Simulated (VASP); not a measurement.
# Mn (Pm-3m) in VASP: a series of runs, part 2 of 2

VASP 6.6.1. The steps go on from the part before.

## (4) Single point, revPBE (volume scaled by 1.08)

Contents of INCAR:

```
PREC = Accurate
ENCUT = 520
EDIFF = 1E-6
ISMEAR = -1
SIGMA = 0.1
LREAL = False
LASPH = True
NELM = 100
ALGO = Normal
ISIF = 2
LWAVE = False
LCHARG = False
GGA = RE
NBANDS = 12
```

Contents of KPOINTS:

```
Automatic mesh
0
Gamma
  15 15 15
```

Contents of POSCAR:

```
Mn
1.0
    2.3570674986      0.0000000000      0.0000000000
    0.0000000000      2.3570674986      0.0000000000
    0.0000000000      0.0000000000      2.3570674986
Mn
1
Direct
    0.0000000000      0.0000000000      0.0000000000
```

Potentials or basis: VASP PAW PBE potentials, release 64 (Mn_pv).

Run with:

```
> cat potpaw_PBE.64/Mn_pv/POTCAR > POTCAR
> mpirun -np 1 vasp_std > vasp.out
```

OUTCAR:

```text
PREC = Accurate
   ENCUT = 520
   EDIFF = 1E-6
   ISMEAR = -1
   LREAL = False
   LASPH = True
   NELM = 100
   ISIF = 2
   GGA = RE

 ion  position               nearest neighbor table
   1  0.000  0.000  0.000-

  LATTYP: Found a simple cubic cell.
 ALAT       =     2.3570674986

  Lattice vectors:

 A1 = (   2.3570674986,   0.0000000000,   0.0000000000)
 A2 = (   0.0000000000,   2.3570674986,   0.0000000000)
 A3 = (   0.0000000000,   0.0000000000,   2.3570674986)

Analysis of symmetry for initial positions (statically):
=====================================================================
 Subroutine PRICEL returns:
 Original cell was already a primitive cell.

 Routine SETGRP: Setting up the symmetry group for a
 simple cubic supercell.

 Subroutine GETGRP returns: Found 48 space group operations
 (whereof 48 operations were pure point group operations)
 out of a pool of 48 trial point group operations.

The static configuration has the point symmetry O_h .

Analysis of symmetry for dynamics (positions and initial velocities):
=====================================================================
 Subroutine PRICEL returns:
 Original cell was already a primitive cell.

 Routine SETGRP: Setting up the symmetry group for a
 simple cubic supercell.

 Subroutine GETGRP returns: Found 48 space group operations
 (whereof 48 operations were pure point group operations)
 out of a pool of 48 trial point group operations.

The dynamic configuration has the point symmetry O_h .

 Subroutine INISYM returns: Found 48 space group operations
 (whereof 48 operations are pure point group operations),
 and found     1 'primitive' translations

----------------------------------------------------------------------------------------

                                     Primitive cell

  volume of cell :      13.0953

  direct lattice vectors                    reciprocal lattice vectors
     2.357067499  0.000000000  0.000000000     0.424255988  0.000000000  0.000000000
     0.000000000  2.357067499  0.000000000     0.000000000  0.424255988  0.000000000
     0.000000000  0.000000000  2.357067499     0.000000000  0.000000000  0.424255988

  length of vectors
     2.357067499  2.357067499  2.357067499     0.424255988  0.424255988  0.424255988

  position of ions in fractional coordinates (direct lattice)
     0.000000000  0.000000000  0.000000000

  ion indices of the primitive-cell ions
   primitive index   ion index
                 1           1

----------------------------------------------------------------------------------------

 KPOINTS: Automatic mesh

Automatic generation of k-mesh.
 Grid dimensions read from file:
 generate k-points for:   15   15   15

 Generating k-lattice:

  Cartesian coordinates                     Fractional coordinates (reciprocal lattice)
     0.028283733  0.000000000  0.000000000     0.066666667  0.000000000  0.000000000
     0.000000000  0.028283733  0.000000000     0.000000000  0.066666667  0.000000000
     0.000000000  0.000000000  0.028283733     0.000000000  0.000000000  0.066666667

  Length of vectors
     0.028283733  0.028283733  0.028283733

  Shift w.r.t. Gamma in fractional coordinates (k-lattice)
     0.000000000  0.000000000  0.000000000

 Subroutine IBZKPT returns following result:
 ===========================================

 Found    120 irreducible k-points:

 Following reciprocal coordinates:
            Coordinates               Weight
  0.000000  0.000000  0.000000      1.000000
  0.066667  0.000000  0.000000      6.000000
  0.133333  0.000000  0.000000      6.000000
  0.200000  0.000000  0.000000      6.000000
  0.266667  0.000000  0.000000      6.000000
  0.333333  0.000000  0.000000      6.000000
[... 16 lines left out ...]
  0.266667  0.200000  0.000000     24.000000
  0.333333  0.200000  0.000000     24.000000
 [... further k-points ...]
   k-points           NKPTS =    120   k-points in BZ     NKDIM =    120   number of bands    NBANDS=     12
   number of dos      NEDOS =    301   number of ions     NIONS =      1
   total plane-waves  NPLWV =   5832
   dimension x,y,z NGX =    18 NGY =   18 NGZ =   18
   dimension x,y,z NGXF=    36 NGYF=   36 NGZF=   36
   ions per type =               1
   NGX,Y,Z   is equivalent  to a cutoff of  12.70, 12.70, 12.70 a.u.
   NGXF,Y,Z  is equivalent  to a cutoff of  25.39, 25.39, 25.39 a.u.
 SYSTEM =  unknown system
   PREC   = accura    normal or accurate (medium, high low for compatibility)
   ISTART =      0    job   : 0-new  1-cont  2-samecut
   ICHARG =      2    charge: 1-file 2-atom 10-const
   ISPIN  =      1    spin polarized calculation?
   LNONCOLLINEAR =      F non collinear calculations
   LSORBIT =      F    spin-orbit coupling
   LASPH  =      T    aspherical Exc in radial PAW
   ENCUT  =  520.0 eV  38.22 Ry    6.18 a.u.   4.38  4.38  4.38*2*pi/ulx,y,z
   NELM   =    100;   NELMIN=  2; NELMDL= -5     # of ELM steps
   EDIFF  = 0.1E-05   stopping-criterion for ELM
   LREAL  =      F    real-space projection
   EDIFFG = 0.1E-04   stopping-criterion for IOM
   NSW    =      0    number of steps for IOM
   IBRION =     -1    ionic relax: 0-MD 1-quasi-New 2-CG
   NFREE  =      0    steps in history (QN), initial steepest desc. (CG)
   ISIF   =      2    stress and relaxation
   ISYM   =      2    0-nonsym 1-usesym 2-fastsym
   POTIM  = 0.5000    time-step for ionic-motion
   TEBEG  =    0.0;   TEEND  =   0.0 temperature during run
   PSTRESS=    0.0 pullay stress
   NELECT =      13.0000    total number of electrons
   NUPDOWN=      -1.0000    fix difference up-down
   EMIN   =  10.00;   EMAX   =-10.00  energy-range for DOS
   EFERMI =   0.00;   METHOD = LEGACY
   ISMEAR =    -1;   SIGMA  =   0.10  broadening in eV -4-tet -1-fermi 0-gaus
   EFERMI_NEDOS =   21; number of points for ismear=-14 and -15
   IALGO  =     38    algorithm
   IMIX   =      4    mixing-type and parameters
     AMIX     =   0.40;   BMIX     =  1.00
     AMIX_MAG =   1.60;   BMIX_MAG =  1.00
  volume/ion in A,a.u.               =      13.10        88.37
  Fermi-wavevector in a.u.,A,eV,Ry     =   1.633117  3.086143 36.287700  2.667071
  Thomas-Fermi vector in A             =   2.724975
   LORBIT       =      0    0 simple, 1 ext, 2 COOP (PROOUT), +10 PAW based schemes
   GGA     = RE    functional components
   LHFCALC =     F    Hartree Fock is set to
   AEXX    =    0.0000 exact exchange contribution
   IVDW    =     0    specifies the selected vdW correction
   LEPSILON=     F    determine dielectric tensor
   LRPA    =     F    only Hartree local field effects (RPA)
 non-spin polarized calculation
  energy-cutoff  :      520.00
  volume of cell :       13.10
 maximum number of plane-waves:       365
 NGX is ok and might be reduce to    18
   NGX =  9   NGY =  9   NGZ =  9

 number of electron      12.9999969 magnetization

 Free energy of the ion-electron system (eV)
  ---------------------------------------------------
  ext. energy  EPLUGINS =         0.00000000
  ---------------------------------------------------
  free energy    TOTEN  =        -7.62465878 eV

  energy without entropy =       -7.55409340  energy(sigma->0) =       -7.58937609

 E-fermi :   8.3413     XC(G=0): -12.6570

 val. band max:        8.3401963954   @ k =   0.4667   0.3333   0.2667
 cond. band min:       8.3431334189   @ k =   0.4000   0.0000   0.0000
 fundamental gap:      0.0029370235
 Fermi energy:         8.3413166609

 k-point     1 :       0.0000    0.0000    0.0000
  band No.  band energies     occupation
      1     -39.4704      2.00000
      2     -39.4704      2.00000
      3     -39.4704      2.00000
      4       0.7830      2.00000
      5       5.0937      2.00000
      6       5.0937      2.00000
      7       9.7752      0.00000
      8       9.7752      0.00000
      9       9.7752      0.00000
     10      27.5288      0.00000
     11      27.5288      0.00000
     12      27.5288      0.00000

 k-point     2 :       0.0667    0.0000    0.0000
  band No.  band energies     occupation
      1     -39.4991      2.00000
      2     -39.4680      2.00000
      3     -39.4680      2.00000
      4       0.9179      2.00000
      5       5.1193      2.00000
      6       5.1768      2.00000
      7       9.6985      0.00000
      8       9.6985      0.00000
      9       9.7812      0.00000
     10      26.1001      0.00000
     11      27.7275      0.00000
     12      27.7275      0.00000
[... 316 lines left out ...]
 k-point    24 :       0.3333    0.2000    0.0000
  band No.  band energies     occupation
      1     -39.9312      2.00000
      2     -39.6470      2.00000
      3     -39.4096      2.00000
      4       4.3007      2.00000
      5       5.9078      2.00000
      6       6.9264      2.00000
      7       8.6612      0.07841
      8       8.8072      0.01877
      9       9.3594      0.00008
     10      17.4982      0.00000
     11      24.2843      0.00000
     12      31.7627      0.00000

 [... further k-points ...]
[... 5 lines left out ...]
  --------------------------------------------------------------------------------------
  -------------------------------------------------------------------------------------
  Total       -1.0523045     -1.0523045     -1.0523045     -0.0000000     -0.0000000      0.0000000
  in kB     -128.7466499   -128.7466499   -128.7466499     -0.0000000     -0.0000000      0.0000000
  external PRESSURE =    -128.7466499 kB  Pullay stress =       0.0000000 kB

 VOLUME and BASIS-vectors are now :
 -----------------------------------------------------------------------------
  energy-cutoff  :      520.00
  volume of cell :       13.10
      direct lattice vectors                 reciprocal lattice vectors
     2.357067499  0.000000000  0.000000000     0.424255988  0.000000000  0.000000000
     0.000000000  2.357067499  0.000000000     0.000000000  0.424255988  0.000000000
     0.000000000  0.000000000  2.357067499     0.000000000  0.000000000  0.424255988

 POSITION                                       TOTAL-FORCE (eV/Angst)
 -----------------------------------------------------------------------------------
      0.00000      0.00000      0.00000         0.000000      0.000000      0.000000
 -----------------------------------------------------------------------------------
    total drift:                                0.000000      0.000000      0.000000

  FREE ENERGIE OF THE ION-ELECTRON SYSTEM (eV)
  ---------------------------------------------------
  free  energy   TOTEN  =        -7.6246587829 eV

  energy  without entropy=       -7.5540933968  energy(sigma->0) =       -7.58937609
```

It took 7.8 s on 1 thread of Intel Xeon Platinum 8488C (Sapphire Rapids), shared host; peak memory 0.13 GiB.

Results:

```
Free energy : -7.6247 eV
Pressure    : -12.9 GPa
```

Caveat: the PAW data sets were made with another functional, which shifts forces and pressure a little; the run has no spin polarisation. Spin polarisation is off, so any magnetic state and its effect on volume and gap are missing.

## (5) Single point, revPBE (volume scaled by 1.12)

Contents of INCAR:

```
PREC = Accurate ; ENCUT = 520
EDIFF = 1E-6 ; ISMEAR = -1
SIGMA = 0.1 ; LREAL = F
LASPH = T ; NELM = 100
ALGO = Normal ; ISIF = 2
LWAVE = F ; LCHARG = F
GGA = RE ; NBANDS = 12
```

KPOINTS is that of step 4.

Contents of POSCAR:

```
Mn
1.0
    2.3858150574      0.0000000000      0.0000000000
    0.0000000000      2.3858150574      0.0000000000
    0.0000000000      0.0000000000      2.3858150574
Mn
1
Direct
    0.0000000000      0.0000000000      0.0000000000
```

Potentials or basis: VASP PAW PBE potentials, release 64 (Mn_pv).

Run with:

```
> cat potpaw_PBE.64/Mn_pv/POTCAR > POTCAR
> mpirun -np 1 vasp_std > vasp.out
```

OUTCAR:

```text
PREC = Accurate
   ENCUT = 520
   EDIFF = 1E-6
   ISMEAR = -1
   LREAL = F
   LASPH = T
   NELM = 100
   ISIF = 2
   GGA = RE

 ion  position               nearest neighbor table
   1  0.000  0.000  0.000-

  LATTYP: Found a simple cubic cell.
 ALAT       =     2.3858150574

  Lattice vectors:

 A1 = (   2.3858150574,   0.0000000000,   0.0000000000)
 A2 = (   0.0000000000,   2.3858150574,   0.0000000000)
 A3 = (   0.0000000000,   0.0000000000,   2.3858150574)

[... 528 lines left out ...]
      3     -39.8646      2.00000
      4       3.9752      2.00000
      5       5.5804      2.00000
      6       6.5440      2.00000
      7       8.2080      0.08873
      8       8.3366      0.02534
      9       8.8685      0.00013
     10      16.7699      0.00000
     11      23.4490      0.00000
     12      30.8612      0.00000

 [... further k-points ...]
[... 5 lines left out ...]
  --------------------------------------------------------------------------------------
  -------------------------------------------------------------------------------------
  Total       -1.4862309     -1.4862309     -1.4862309     -0.0000000     -0.0000000      0.0000000
  in kB     -175.3422368   -175.3422368   -175.3422368     -0.0000000     -0.0000000      0.0000000
  external PRESSURE =    -175.3422368 kB  Pullay stress =       0.0000000 kB

 VOLUME and BASIS-vectors are now :
 -----------------------------------------------------------------------------
  energy-cutoff  :      520.00
  volume of cell :       13.58
      direct lattice vectors                 reciprocal lattice vectors
     2.385815057  0.000000000  0.000000000     0.419143972  0.000000000  0.000000000
     0.000000000  2.385815057  0.000000000     0.000000000  0.419143972  0.000000000
     0.000000000  0.000000000  2.385815057     0.000000000  0.000000000  0.419143972

 POSITION                                       TOTAL-FORCE (eV/Angst)
 -----------------------------------------------------------------------------------
      0.00000      0.00000      0.00000         0.000000      0.000000      0.000000
 -----------------------------------------------------------------------------------
    total drift:                                0.000000      0.000000      0.000000

  FREE ENERGIE OF THE ION-ELECTRON SYSTEM (eV)
  ---------------------------------------------------
  free  energy   TOTEN  =        -7.5785517429 eV

  energy  without entropy=       -7.5045186582  energy(sigma->0) =       -7.54153520
```

OSZICAR:

```text
N       E                     dE             d eps       ncg     rms          rms(c)
DAV:   1     0.859242265675E+02    0.85924E+02   -0.80192E+03  2896   0.133E+03
DAV:   2    -0.711207406901E+01   -0.93036E+02   -0.89313E+02  2964   0.316E+02
DAV:   3    -0.875504975555E+01   -0.16430E+01   -0.16356E+01  3132   0.497E+01
DAV:   4    -0.876817230013E+01   -0.13123E-01   -0.13122E-01  3128   0.433E+00
DAV:   5    -0.876839924835E+01   -0.22695E-03   -0.22695E-03  3080   0.567E-01    0.977E+00
DAV:   6    -0.767965871225E+01    0.10887E+01   -0.53714E+00  3036   0.381E+01    0.252E+00
DAV:   7    -0.758202774233E+01    0.97631E-01   -0.35780E-01  3036   0.101E+01    0.876E-01
DAV:   8    -0.757851434578E+01    0.35134E-02   -0.43364E-03  3064   0.801E-01    0.257E-01
DAV:   9    -0.757857578557E+01   -0.61440E-04   -0.67639E-04  3048   0.344E-01    0.262E-02
DAV:  10    -0.757855197362E+01    0.23812E-04   -0.13435E-05  3116   0.487E-02    0.227E-03
DAV:  11    -0.757855174288E+01    0.23074E-06   -0.31600E-07  1776   0.737E-03
   1 F= -.75785517E+01 E0= -.75415352E+01  d E =-.740331E-01
```

It took 7.7 s on 1 thread of Intel Xeon Platinum 8488C (Sapphire Rapids), shared host; peak memory 0.13 GiB.

Results:

```
Free energy : -7.5786 eV
Pressure    : -17.5 GPa
```

Caveat: the PAW data sets were made with another functional, which shifts forces and pressure a little; the run has no spin polarisation. Spin polarisation is off, so any magnetic state and its effect on volume and gap are missing.

## (6) The runs side by side

```csv
cell,gap on the mesh (eV),pressure (GPa)
"a = 2.297 Å, 1 atom",none,0.2
"a = 2.328 Å, 1 atom",none,-7.1
"a = 2.357 Å, 1 atom",none,-12.9
"a = 2.386 Å, 1 atom",none,-17.5
```

Alike in all rows: task single point; level revPBE; potentials or basis VASP PAW PBE potentials, release 64 (Mn_pv); no spin polarisation; k mesh 15 × 15 × 15; cutoff (eV) 520; smearing fermi-dirac 0.1 eV.

Caveats: the PAW data sets were made with another functional, which shifts forces and pressure a little; the run has no spin polarisation.

Absolute energies hang on the potentials; compare differences alone.
